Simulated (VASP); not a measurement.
# InSe (C2/m) in VASP: further runs

Runs on InSe. Level: LDA. Tasks: single point.

Everything below comes from runs of VASP 6.6.1. Logs are shortened: lines on timing, memory, paths and dates and some standing lists are left out, and cuts for length are marked.

### Step 1. The cell of the first run

It takes space group C2/m (No. 12, monoclinic). The conventional cell has a = 11.730 Å, b = 4.137 Å, c = 5.107 Å, α = 90.00°, β = 109.86°, γ = 90.00°. In (site symmetry m) has 3 Se at 2.70 to 2.71 Å and 3 In at 2.82 to 3.74 Å within 3.8 Å. Within 3.6 Å of Se (site symmetry m) lie 3 In at 2.70 to 2.71 Å and 1 Se at 3.58 Å.

### Step 2. Single point, LDA

Contents of INCAR:

```
SYSTEM = InSe
PREC = Accurate ; ENCUT = 520
EDIFF = 1E-7 ; ISMEAR = -1
SIGMA = 0.05 ; LREAL = .FALSE.
LASPH = .TRUE. ; NELM = 100
ALGO = Normal ; ISIF = 2
LWAVE = .FALSE. ; LCHARG = .TRUE.
LELF = .TRUE. ; LVHAR = .TRUE.
NBANDS = 27
```

Contents of KPOINTS:

```
regular mesh
0
G
  7 7 6
  0 0 0
```

Contents of POSCAR:

```
InSe
1.0
    5.8649793859     -2.0682562983      0.0000000000
    5.8649793859      2.0682562983      0.0000000000
   -1.7346454858      0.0000000000      4.8029471088
In Se
2 2
Direct
    0.8882032500      0.8882032500      0.0468413600
    0.1117967500      0.1117967500      0.9531586400
    0.6609275900      0.6609275900      0.6689556200
    0.3390724100      0.3390724100      0.3310443800
```

Potentials or basis: VASP PAW LDA potentials, release 64 (In_d, Se).

Launch:

```sh
> cat potpaw_LDA.64/In_d/POTCAR potpaw_LDA.64/Se/POTCAR > POTCAR
> mpirun -np 1 vasp_std > vasp.out
```

OUTCAR:

```text
SYSTEM = InSe
   PREC = Accurate
   ENCUT = 520
   EDIFF = 1E-7
   ISMEAR = -1
   LREAL = .FALSE.
   LASPH = .TRUE.
   NELM = 100
   ISIF = 2

 ion  position               nearest neighbor table
   1  0.888  0.888  0.047-   4 2.70   4 2.70   3 2.71   2 2.82   2 3.74   2 3.74
   2  0.112  0.112  0.953-   3 2.70   3 2.70   4 2.71   1 2.82   1 3.74   1 3.74
   3  0.661  0.661  0.669-   2 2.70   2 2.70   1 2.71
   4  0.339  0.339  0.331-   1 2.70   1 2.70   2 2.71

  LATTYP: Found a base centered monoclinic cell.
 ALAT       =    11.7299587718
 B/A-ratio  =     0.3526451096
 C/A-ratio  =     0.4353462338
 COS(beta)  =    -0.3396874117

  Lattice vectors:

 A1 = (   5.8649793859,  -2.0682562983,   0.0000000000)
 A2 = (   5.8649793859,   2.0682562983,   0.0000000000)
 A3 = (  -1.7346454858,   0.0000000000,   4.8029471088)

Analysis of symmetry for initial positions (statically):
=====================================================================
 Subroutine PRICEL returns:
 Original cell was already a primitive cell.

 Routine SETGRP: Setting up the symmetry group for a
 base centered monoclinic supercell.

 Subroutine GETGRP returns: Found  4 space group operations
 (whereof  4 operations were pure point group operations)
 out of a pool of  4 trial point group operations.

The static configuration has the point symmetry C_2h.

Analysis of symmetry for dynamics (positions and initial velocities):
=====================================================================
 Subroutine PRICEL returns:
 Original cell was already a primitive cell.

 Routine SETGRP: Setting up the symmetry group for a
 base centered monoclinic supercell.

 Subroutine GETGRP returns: Found  4 space group operations
 (whereof  4 operations were pure point group operations)
 out of a pool of  4 trial point group operations.

The dynamic configuration has the point symmetry C_2h.

 Subroutine INISYM returns: Found  4 space group operations
 (whereof  4 operations are pure point group operations),
 and found     1 'primitive' translations

----------------------------------------------------------------------------------------

                                     Primitive cell

  volume of cell :     116.5222

  direct lattice vectors                    reciprocal lattice vectors
     5.864979386 -2.068256298  0.000000000     0.085251792 -0.241749536  0.030789770
     5.864979386  2.068256298  0.000000000     0.085251792  0.241749536  0.030789770
    -1.734645486  0.000000000  4.802947109     0.000000000  0.000000000  0.208205499

  length of vectors
     6.218976388  6.218976388  5.106593374     0.258183493  0.258183493  0.208205499

  position of ions in fractional coordinates (direct lattice)
     0.888203250  0.888203250  0.046841360
     0.111796750  0.111796750  0.953158640
     0.660927590  0.660927590  0.668955620
     0.339072410  0.339072410  0.331044380

  ion indices of the primitive-cell ions
   primitive index   ion index
                 1           1
                 2           2
                 3           3
                 4           4

----------------------------------------------------------------------------------------

 KPOINTS: regular mesh

Automatic generation of k-mesh.
 Grid dimensions read from file:
 generate k-points for:    7    7    6

 Generating k-lattice:

  Cartesian coordinates                     Fractional coordinates (reciprocal lattice)
     0.012178827 -0.034535648  0.004398539     0.142857143  0.000000000  0.000000000
     0.012178827  0.034535648  0.004398539     0.000000000  0.142857143  0.000000000
     0.000000000  0.000000000  0.034700917     0.000000000  0.000000000  0.166666667

  Length of vectors
     0.036883356  0.036883356  0.034700917

  Shift w.r.t. Gamma in fractional coordinates (k-lattice)
     0.000000000  0.000000000  0.000000000

 Subroutine IBZKPT returns following result:
 ===========================================

 Found     88 irreducible k-points:

 Following reciprocal coordinates:
            Coordinates               Weight
  0.000000  0.000000  0.000000      1.000000
  0.142857  0.000000  0.000000      4.000000
  0.285714  0.000000  0.000000      4.000000
  0.428571 -0.000000  0.000000      4.000000
  0.142857  0.142857  0.000000      2.000000
  0.285714  0.142857  0.000000      4.000000
[... 16 lines left out ...]
 -0.142857 -0.000000  0.166667      4.000000
  0.142857  0.142857  0.166667      2.000000
 [... further k-points ...]
   k-points           NKPTS =     88   k-points in BZ     NKDIM =     88   number of bands    NBANDS=     27
   number of dos      NEDOS =    301   number of ions     NIONS =      4
   total plane-waves  NPLWV =  92160
   dimension x,y,z NGX =    48 NGY =   48 NGZ =   40
   dimension x,y,z NGXF=    96 NGYF=   96 NGZF=   80
   ions per type =               2   2
   NGX,Y,Z   is equivalent  to a cutoff of  12.83, 12.83, 13.02 a.u.
   NGXF,Y,Z  is equivalent  to a cutoff of  25.66, 25.66, 26.04 a.u.
 SYSTEM =  InSe
   PREC   = accura    normal or accurate (medium, high low for compatibility)
   ISTART =      0    job   : 0-new  1-cont  2-samecut
   ICHARG =      2    charge: 1-file 2-atom 10-const
   ISPIN  =      1    spin polarized calculation?
   LNONCOLLINEAR =      F non collinear calculations
   LSORBIT =      F    spin-orbit coupling
   LASPH  =      T    aspherical Exc in radial PAW
   ENCUT  =  520.0 eV  38.22 Ry    6.18 a.u.  11.56 11.56  9.49*2*pi/ulx,y,z
   NELM   =    100;   NELMIN=  2; NELMDL= -5     # of ELM steps
   EDIFF  = 0.1E-06   stopping-criterion for ELM
   LREAL  =      F    real-space projection
   EDIFFG = 0.1E-05   stopping-criterion for IOM
   NSW    =      0    number of steps for IOM
   IBRION =     -1    ionic relax: 0-MD 1-quasi-New 2-CG
   NFREE  =      0    steps in history (QN), initial steepest desc. (CG)
   ISIF   =      2    stress and relaxation
   ISYM   =      2    0-nonsym 1-usesym 2-fastsym
   POTIM  = 0.5000    time-step for ionic-motion
   TEBEG  =    0.0;   TEEND  =   0.0 temperature during run
   PSTRESS=    0.0 pullay stress
   NELECT =      38.0000    total number of electrons
   NUPDOWN=      -1.0000    fix difference up-down
   EMIN   =  10.00;   EMAX   =-10.00  energy-range for DOS
   EFERMI =   0.00;   METHOD = LEGACY
   ISMEAR =    -1;   SIGMA  =   0.05  broadening in eV -4-tet -1-fermi 0-gaus
   EFERMI_NEDOS =   21; number of points for ismear=-14 and -15
   IALGO  =     38    algorithm
   IMIX   =      4    mixing-type and parameters
     AMIX     =   0.40;   BMIX     =  1.00
     AMIX_MAG =   1.60;   BMIX_MAG =  1.00
  volume/ion in A,a.u.               =      29.13       196.58
  Fermi-wavevector in a.u.,A,eV,Ry     =   1.126851  2.129440 17.276584  1.269793
  Thomas-Fermi vector in A             =   2.263535
   LORBIT       =      0    0 simple, 1 ext, 2 COOP (PROOUT), +10 PAW based schemes
   GGA     = CA    functional components
   LHFCALC =     F    Hartree Fock is set to
   AEXX    =    0.0000 exact exchange contribution
   IVDW    =     0    specifies the selected vdW correction
   LEPSILON=     F    determine dielectric tensor
   LRPA    =     F    only Hartree local field effects (RPA)
 non-spin polarized calculation
  energy-cutoff  :      520.00
  volume of cell :      116.52
 maximum number of plane-waves:      3159
 NGX is ok and might be reduce to    48

 number of electron      38.0000005 magnetization

 Free energy of the ion-electron system (eV)
  ---------------------------------------------------
  ext. energy  EPLUGINS =         0.00000000
  ---------------------------------------------------
  free energy    TOTEN  =       -16.48756802 eV

  energy without entropy =      -16.48756683  energy(sigma->0) =      -16.48756743

 E-fermi :   4.0679     XC(G=0):  -9.3303

 val. band max:        3.5643981099   @ k =  -0.4286  -0.4286   0.1667
 cond. band min:       4.5380661419   @ k =   0.0000   0.0000   0.5000
 fundamental gap:      0.9736680320
 Fermi energy:         4.0679290813

 k-point     1 :       0.0000    0.0000    0.0000
  band No.  band energies     occupation
      1     -10.8317      2.00000
      2     -10.7317      2.00000
      3     -10.5497      2.00000
      4     -10.5184      2.00000
      5     -10.4828      2.00000
      6     -10.4806      2.00000
[... 19 lines left out ...]
     26      10.1724      0.00000
     27      11.7182      0.00000

 k-point     2 :       0.1429    0.0000    0.0000
  band No.  band energies     occupation
      1     -10.8273      2.00000
      2     -10.7292      2.00000
      3     -10.6112      2.00000
      4     -10.5054      2.00000
      5     -10.4991      2.00000
      6     -10.4677      2.00000
[... 19 lines left out ...]
     26      10.0514      0.00000
     27      12.0162      0.00000

 k-point     3 :       0.2857    0.0000    0.0000
  band No.  band energies     occupation
      1     -10.8233      2.00000
      2     -10.7307      2.00000
      3     -10.6873      2.00000
      4     -10.5337      2.00000
      5     -10.4848      2.00000
      6     -10.4690      2.00000
[... 19 lines left out ...]
     26      10.8124      0.00000
     27      11.1380      0.00000

 k-point     4 :       0.4286   -0.0000    0.0000
  band No.  band energies     occupation
      1     -10.8353      2.00000
      2     -10.7494      2.00000
      3     -10.6942      2.00000
      4     -10.5620      2.00000
      5     -10.4853      2.00000
      6     -10.4751      2.00000
[... 19 lines left out ...]
     26      10.3530      0.00000
     27      11.7693      0.00000
[... 516 lines left out ...]
      4     -10.5361      2.00000
      5     -10.4836      2.00000
      6     -10.4669      2.00000
[... 19 lines left out ...]
     26      10.6869      0.00000
     27      11.0316      0.00000

 k-point    23 :      -0.1429   -0.0000    0.1667
  band No.  band energies     occupation
      1     -10.8305      2.00000
      2     -10.7289      2.00000
      3     -10.6121      2.00000
      4     -10.5049      2.00000
      5     -10.5008      2.00000
      6     -10.4681      2.00000
[... 19 lines left out ...]
     26       9.7678      0.00000
     27      11.7521      0.00000

 k-point    24 :       0.1429    0.1429    0.1667
  band No.  band energies     occupation
      1     -10.8289      2.00000
      2     -10.7286      2.00000
      3     -10.5623      2.00000
      4     -10.5161      2.00000
      5     -10.4882      2.00000
      6     -10.4865      2.00000
[... 19 lines left out ...]
     26      10.0808      0.00000
     27      11.3334      0.00000

 [... further k-points ...]

------------------------ aborting loop because EDIFF is reached ----------------------------------------

  FORCE on cell =-STRESS in cart. coord.  units (eV):
  Direction    XX          YY          ZZ          XY          YZ          ZX
  --------------------------------------------------------------------------------------
  -------------------------------------------------------------------------------------
  Total       -3.0539512     -2.5082520     -2.1577925      0.0000000      0.0000000      0.0047842
  in kB      -41.9917556    -34.4884040    -29.6695947      0.0000000      0.0000000      0.0657827
  external PRESSURE =     -35.3832514 kB  Pullay stress =       0.0000000 kB

 VOLUME and BASIS-vectors are now :
 -----------------------------------------------------------------------------
  energy-cutoff  :      520.00
  volume of cell :      116.52
      direct lattice vectors                 reciprocal lattice vectors
     5.864979386 -2.068256298  0.000000000     0.085251792 -0.241749536  0.030789770
     5.864979386  2.068256298  0.000000000     0.085251792  0.241749536  0.030789770
    -1.734645486  0.000000000  4.802947109     0.000000000  0.000000000  0.208205499

 POSITION                                       TOTAL-FORCE (eV/Angst)
 -----------------------------------------------------------------------------------
     10.33733      0.00000      0.22498        -0.144090      0.000000      0.025966
     -0.34202      0.00000      4.57797         0.144090      0.000000     -0.025966
      6.59225      0.00000      3.21296        -0.006021      0.000000      0.209901
      3.40306      0.00000      1.58999         0.006021      0.000000     -0.209901
 -----------------------------------------------------------------------------------
    total drift:                               -0.000000     -0.000000      0.000000

  FREE ENERGIE OF THE ION-ELECTRON SYSTEM (eV)
  ---------------------------------------------------
  free  energy   TOTEN  =       -16.4875680213 eV

  energy  without entropy=      -16.4875668327  energy(sigma->0) =      -16.48756743
```

It took 4.2 min on 1 thread of AMD EPYC 9R45 (Zen 5), shared host; peak memory 0.36 GiB.

What came out:

* Free energy: -16.4876 eV
* Pressure: -3.5 GPa
* Largest force: 0.210 eV/Å
* Band gap on the k mesh: 0.97 eV (least direct gap 1.02 eV)

Forces on the atoms (eV/Å):
```
In  -0.144  0.000  0.026
In   0.144  0.000 -0.026
Se  -0.006  0.000  0.210
Se   0.006  0.000 -0.210
```

Stress tensor (GPa, compression positive):
```
-4.20  0.00  0.01
 0.00 -3.45  0.00
 0.01  0.00 -2.97
```

Caveat: the cell stands under tension; spin-orbit coupling is left out, which moves the levels of the heavy elements. A k mesh can miss the band edges.

### Step 3. Single point, LDA

This run uses another cell than the first one, of 29.70 Å³/atom.

Contents of INCAR:

```
  ALGO = Normal
  EDIFF = 1E-6
  ENCUT = 520
  GGA = CA
  ISIF = 2
  ISMEAR = -1
  LASPH = T
  LCHARG = F
  LREAL = F
  LWAVE = F
  NBANDS = 27
  NELM = 100
  PREC = Accurate
  SIGMA = 0.05
```

Contents of KPOINTS:

```
k-points
0
Gamma
  7 7 6
```

Contents of POSCAR:

```
InSe
1.0
    5.9030647348     -2.0816869103      0.0000000000
    5.9030647348      2.0816869103      0.0000000000
   -1.7459097331      0.0000000000      4.8341359509
In Se
2 2
Direct
    0.8882032500      0.8882032500      0.0468413600
    0.1117967500      0.1117967500      0.9531586400
    0.6609275900      0.6609275900      0.6689556200
    0.3390724100      0.3390724100      0.3310443800
```

Potentials or basis: VASP PAW LDA potentials, release 64 (In_d, Se).

Launch:

```sh
> cat potpaw_LDA.64/In_d/POTCAR potpaw_LDA.64/Se/POTCAR > POTCAR
> mpirun -np 1 vasp_std > vasp.out
```

It took 3.7 min on 1 thread of AMD EPYC 9R45 (Zen 5), shared host; peak memory 0.37 GiB.

Results (log left out):

```
Free energy            : -16.4322 eV
Pressure               : -4.3 GPa
Largest force          : 0.340 eV/Å
Band gap on the k mesh : 0.94 eV (least direct gap 0.96 eV)
```

Forces in eV/Å, atoms in the order of the input:
```
In  -0.221  0.000  0.043
In   0.221  0.000 -0.043
Se  -0.014  0.000  0.340
Se   0.014  0.000 -0.340
```

Stress tensor (GPa, compression positive):
```
-5.03  0.00 -0.02
 0.00 -4.21  0.00
-0.02  0.00 -3.58
```

Levels at points of the mesh, in eV from the valence-band top:
| k point | band 17 | band 18 | band 19 | band 20 | band 21 | band 22 |
| --- | --- | --- | --- | --- | --- | --- |
| (0.00, 0.00, 0.00) | -1.86 | -1.25 | -1.06 | 2.47 | 2.93 | 3.48 |
| (0.00, 0.00, 0.50) | -1.35 | -0.99 | -0.36 | 0.94 | 1.97 | 3.36 |

Caveat: the cell stands under tension; spin-orbit coupling is left out, which moves the levels of the heavy elements. A k mesh can miss the band edges.
